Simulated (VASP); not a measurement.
BN: single point with LDA

BN:

```
B N
1.0
     2.49175    0.00000    0.00000
    -1.24588    2.15792    0.00000
     0.00000    0.00000    7.06150
B N
2 2
Direct
  0.33333 0.66667 0.25000
  0.66667 0.33333 0.75000
  0.33333 0.66667 0.75000
  0.66667 0.33333 0.25000
```

```yaml
Program: VASP 6.6.1
Task: single point
Functional: LDA
Potentials_or_basis: VASP PAW LDA potentials, release 64 (B, N)
Cutoff: 600 eV
k_mesh: 12 × 12 × 4
Occupations: gaussian, width 0.02 eV
Spin: no spin polarisation
```

* Pressure: -1.1 GPa
* Band gap on the k mesh: 4.19 eV (least direct gap 4.55 eV)

Stress tensor (GPa, compression positive):
```
-0.81  0.00  0.00
 0.00 -0.81  0.00
 0.00  0.00 -1.58
```

Levels at points of the mesh, in eV from the valence-band top:
```csv
k point,band 4,band 5,band 6,band 7,band 8,band 9,band 10,band 11,band 12,band 13
"(0.00, 0.00, 0.00)",-4.53,-1.33,-1.33,-1.31,-1.31,4.56,9.28,11.57,11.57,11.64
"(0.50, 0.00, 0.00)",-8.88,-4.18,-4.14,-1.32,-0.58,4.19,5.31,9.55,10.13,12.08
"(0.00, 0.00, 0.50)",-5.43,-1.32,-1.32,-1.32,-1.32,6.65,6.65,11.61,11.61,11.61
"(0.50, 0.00, 0.50)",-8.90,-4.16,-4.16,-0.95,-0.95,4.60,4.60,10.00,10.00,12.94
```

Run time: 31 s on 1 thread of Intel Xeon 8481C, on a shared host, peak memory 0.16 GiB.

A k mesh can miss the band edges.
